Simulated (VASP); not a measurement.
A run of VASP 6.6.1 is set up as follows.

The input INCAR:

```
SYSTEM = Co
PREC = Accurate
ENCUT = 520
EDIFF = 1E-6
ISMEAR = -1
SIGMA = 0.1
LREAL = .FALSE.
LASPH = .TRUE.
NELM = 80
ALGO = Normal
ISIF = 2
LWAVE = .FALSE.
LCHARG = .TRUE.
GGA = PE
LELF = .TRUE.
LVHAR = .TRUE.
NBANDS = 16
```

File KPOINTS:

```
Automatic mesh
0
G
  12 12 12
  0 0 0
```

Contents of POSCAR:

```
Co
1.0
    0.0000000000      2.4626286587      2.4626286587
    2.4626286587      0.0000000000      2.4626286587
    2.4626286587      2.4626286587      0.0000000000
Co
2
Direct
    0.1250000000      0.1250000000      0.1250000000
    0.8750000000      0.8750000000      0.8750000000
```

Potentials or basis: VASP PAW PBE potentials, release 64 (Co).

Launch:

```sh
$ cat potpaw_PBE.64/Co/POTCAR > POTCAR
$ mpirun -np 1 vasp_std > vasp.out
```

(1) What does it give for the band gap on the k mesh?

(2) Estimate the pressure.

Answers

(1) zero (band 9 reaches 6.75 eV, above the bottom of band 10 at 6.02 eV).

(2) -1.0 GPa.

Caveat: the run has no spin polarisation.

The PBE single point behind this (2 atoms in its input) took 26 s of wall time on one MPI rank of Intel Xeon 6975P-C. The host was shared, so the time is rough.
